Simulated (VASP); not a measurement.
Input of a VASP 6.6.1 run:

File INCAR:

```
PREC     = Accurate       # precision mode
ENCUT    = 500            # plane-wave cutoff, eV
EDIFF    = 1E-6           # SCF threshold, eV
ISMEAR   = 0              # smearing method
SIGMA    = 0.02           # smearing width, eV
LREAL    = False          # projectors in reciprocal space
LASPH    = True           # aspherical terms in the spheres
NELM     = 120            # most SCF steps
ALGO     = Normal         # electronic algorithm
ISIF     = 2              # what is computed and relaxed
LWAVE    = False          # write WAVECAR
LCHARG   = True           # write CHGCAR
GGA      = PE             # functional
LELF     = True           # ELF
LVHAR    = True         
NBANDS   = 11             # bands
GGA_COMPAT= False
```

KPOINTS

```
regular mesh
0
Gamma
  14 14 14
```

File POSCAR:

```
BP
1.0
    0.0000000000      2.2966564348      2.2966564348
    2.2966564348      0.0000000000      2.2966564348
    2.2966564348      2.2966564348      0.0000000000
B P
1 1
Direct
    0.0000000000      0.0000000000      0.0000000000
    0.2500000000      0.2500000000      0.2500000000
```

Potentials or basis: VASP PAW PBE potentials, release 64 (B, P).

Launch:

```bash
$ cat potpaw_PBE.64/B/POTCAR potpaw_PBE.64/P/POTCAR > POTCAR
$ mpirun -np 1 vasp_std > vasp.out
```

(1) What does it give for the band gap on the k mesh?

(2) Estimate the pressure.

Answers

(1) 1.29 eV (least direct gap 3.35 eV).

(2) -4.7 GPa.

Caveat: the cell stands under tension.

The PBE single point behind this (2 atoms in its input) needed 9.6 s of wall time on one MPI rank of Intel Xeon (Emerald Rapids). The host was shared with other jobs.
